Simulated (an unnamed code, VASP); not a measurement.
## Two plane-wave programs on Bi2Te3

INCAR

```
  ALGO = Normal
  EDIFF = 1E-7
  EDIFFG = -0.01
  ENCUT = 500
  GGA = PE
  GGA_COMPAT = F
  IBRION = 2
  ISIF = 3
  ISMEAR = -1
  IVDW = 13
  KPAR = 8
  LASPH = T
  LCHARG = F
  LREAL = F
  LWAVE = F
  NELM = 120
  NELMIN = 4
  NSW = 60
  PREC = Accurate
  SIGMA = 0.05
```

KPOINTS

```
k-points
0
Gamma
  7 7 7
```

The input POSCAR:

```
Bi2Te3
1.0
    2.1930000000      1.2661291403     10.1656666667
   -2.1930000000      1.2661291403     10.1656666667
    0.0000000000     -2.5322582807     10.1656666667
Bi Te
2 3
Direct
    0.6000000000      0.6000000000      0.6000000000
    0.4000000000      0.4000000000      0.4000000000
    0.7905000000      0.7905000000      0.7905000000
    0.2095000000      0.2095000000      0.2095000000
    0.0000000000      0.0000000000      0.0000000000
```

File input.yaml:

```yaml
crystal:
  lattice:
    - [2.193, 1.2661291403, 10.1656666667]
    - [-2.193, 1.2661291403, 10.1656666667]
    - [0.0, -2.5322582807, 10.1656666667]
  atoms:
    - { symbol: Bi, position: [0.6, 0.6, 0.6] }
    - { symbol: Bi, position: [0.4, 0.4, 0.4] }
    - { symbol: Te, position: [0.7905, 0.7905, 0.7905] }
    - { symbol: Te, position: [0.2095, 0.2095, 0.2095] }
    - { symbol: Te, position: [0.0, 0.0, 0.0] }
hamiltonian:
  xc: pbe
  pseudopotentials: { kind: paw }
  dispersion: d4
kpoints:
  mp_grid: { grid: [7, 7, 7] }
scf:
  occupations: { method: fermi_dirac, width: 0.05 }
output:
  forces: true
  stress: true
  write_density: true
  write_potential: true
  elf: true
  volumetric_format: npy
relax:
  f_tol: 0.01
  max_steps: 40
  cell: { stress_tol: 0.05 }
```

Alike in both runs: task relaxation of cell and atoms; functional PBE; dispersion D4; k mesh 7 × 7 × 7; occupations fermi-dirac, width 0.05 eV; no spin polarisation.

|  | VASP | unnamed code |
| --- | --- | --- |
| version | VASP 6.6.1 | unnamed code |
| potentials or method | VASP PAW PBE potentials, release 64 (Bi_d, Te) | unnamed-code PAW |
| plane-wave cutoff (eV) | 500 | 420 |
| valence electrons in the cell | 48 | 78 |

The unnamed code gave:

```
gap on the k mesh at the Fermi level, each at its own relaxed structure (eV)  : 0.27
relaxed volume (Å³/atom)                                                      : 33.65
relaxed length of the cell vector where the two differ most in proportion (Å) : 10.423
```

Problem. What did VASP give for the same quantities?

Solution. gap on the k mesh at the Fermi level, each at its own relaxed structure (eV): 0.25; relaxed volume (Å³/atom): 33.64; relaxed length of the cell vector where the two differ most in proportion (Å): 10.407.

VASP's potentials hold 48 valence electrons a cell and the unnamed code's 78, so a difference there can come from the potentials and not from the codes.

Spin-orbit coupling is off throughout. Noted on the unnamed code's run: odd divisions of the mesh miss points on the zone boundary, where band edges often lie, so the gap on the mesh can be too wide; the plane-wave basis is chosen anew once the cell has moved, so the energies of steps on either side of that aren't comparable.

How long it took:

- unnamed code: 82 s of wall time on 2 threads of an Intel Xeon at 2.5 GHz (Skylake/Cascade Lake), started by `dft run input.yaml --threads 2 --pin off --max-ram 5632MiB --backend cpu --events-out ev --progress --plain --runs-dir out`.

Each time is that of a single run on a shared host, so it is rough. The unnamed code's time covers its whole relaxation, of 4 steps. The unnamed code was a development build.
